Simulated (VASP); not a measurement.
Input of a VASP 6.6.1 run:

Contents of INCAR:

```
SYSTEM = Al3B2Sb
PREC = Accurate
ENCUT = 500
EDIFF = 1E-7
ISMEAR = 0
SIGMA = 0.2
LREAL = .False.
LASPH = .True.
NELM = 120
ALGO = Normal
ISIF = 3
LWAVE = .False.
LCHARG = .False.
GGA = PE
IBRION = 2
NSW = 36
EDIFFG = -0.08
GGA_COMPAT = .False.
NELMIN = 4
```

File KPOINTS:

```
Automatic mesh
0
Gamma
  4 4 3
  0 0 0
```

The input POSCAR:

```
Al3B2Sb
1.0
    2.8820452700     -3.5519298900      0.0000000000
    2.8820452700      3.5519298900      0.0000000000
    0.0000000000      0.0000000000      5.1563434300
Al B Sb
3 2 1
Direct
    0.0000000000      0.5000000000      0.5000000000
    0.5000000000      0.0000000000      0.5000000000
    0.5000000000      0.5000000000      0.5000000000
    0.0000000000      0.5000000000      0.0000000000
    0.5000000000      0.0000000000      0.0000000000
    0.0000000000      0.0000000000      0.0000000000
```

Potentials or basis: VASP PAW PBE potentials, release 64 (Al, B, Sb).

The run is started by

```console
$ cat potpaw_PBE.64/Al/POTCAR potpaw_PBE.64/B/POTCAR potpaw_PBE.64/Sb/POTCAR > POTCAR
$ mpirun -np 1 vasp_std > vasp.out
```

(1) Estimate the relaxed cell.

(2) What does it give for the band gap on the k mesh?

(3) Predict the space group after relaxing (to 0.1 Å).

## Answers

(1) a = 5.154 Å, b = 5.154 Å, c = 4.185 Å, α = 90.00°, β = 90.00°, γ = 105.06°.

(2) zero (bands 10 and 11 overlap by 1.72 eV).

(3) Cmmm (No. 65).

Caveat: the k points lie up to 0.50 Å⁻¹ apart in the final cell, too coarse for converged energies and pressures of a metal; a cell axis changed by over 15 % at a fixed basis, so the end point is rough; spin-orbit coupling is left out, which moves the levels of the heavy elements.

The PBE cell relaxation behind this (6 atoms in its input) needed 2 min of wall time on one MPI rank of Intel Xeon 8481C. The host was shared, so the time is rough.
